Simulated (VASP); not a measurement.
Wanted: the native input for a VASP 6.6.1 run.

| Quantity | Value |
| --- | --- |
| Task | single point |
| Functional | PBE |
| Dispersion | D3(BJ) |
| Potentials or basis | VASP PAW PBE potentials, release 64 (Ta_pv, Se, Te) |
| Cutoff | 400 eV |
| k mesh | 15 × 15 × 1 |
| Occupations | gaussian, width 0.1 eV |
| Spin | no spin polarisation |
| Dipole correction | yes |
| Further INCAR settings | ALGO = Normal; EDIFF = 1e-06; NBANDS = 18; NELMDL = -8 |

The structure of TaTeSe lies in POSCAR:

```
TaTeSe
1.0
    3.5490000000      0.0000000000      0.0000000000
   -1.7745000000      3.0735241580      0.0000000000
    0.0000000000      0.0000000000     32.0000000000
Ta Se Te
1 1 1
Direct
    0.0000000000      0.0000000000      0.5033278924
    0.3333333333      0.6666666667      0.5550123340
    0.6666666667      0.3333333333      0.4418248340
```

The input as run:

INCAR

```
SYSTEM = TaTeSe
PREC = Accurate
ENCUT = 400
EDIFF = 1E-6
ISMEAR = 0
SIGMA = 0.1
LREAL = .FALSE.
LASPH = .TRUE.
NELM = 120
ALGO = Normal
ISIF = 2
LWAVE = .FALSE.
LCHARG = .FALSE.
LDIPOL = .TRUE.
IDIPOL = 3
DIPOL = 0.5 0.5 0.500
GGA = PE
IVDW = 12
NBANDS = 18
GGA_COMPAT = .FALSE.
NELMDL = -8
```

KPOINTS

```
regular mesh
0
G
  15 15 1
  0 0 0
```

Potentials or basis: VASP PAW PBE potentials, release 64 (Ta_pv, Se, Te).

The run is started by

```sh
$ cat potpaw_PBE.64/Ta_pv/POTCAR potpaw_PBE.64/Se/POTCAR potpaw_PBE.64/Te/POTCAR > POTCAR
$ mpirun -np 1 vasp_std > vasp.out
```

It gave:

| Property | Result |
| --- | --- |
| Largest force | 0.713 eV/Å |
| Band gap on the k mesh | zero (an odd number of electrons rules out a gap without spin polarisation) |
| Dispersion energy per atom | -0.336 eV |

Caveat: spin-orbit coupling is left out, which moves the levels of the heavy elements; an odd number of electrons without spin polarisation forces a metal; a magnetic or distorted state may lie lower.

Wall time 3.8 min on 1 thread of Intel Xeon 8481C, with other jobs on the host, peak memory 0.42 GiB.
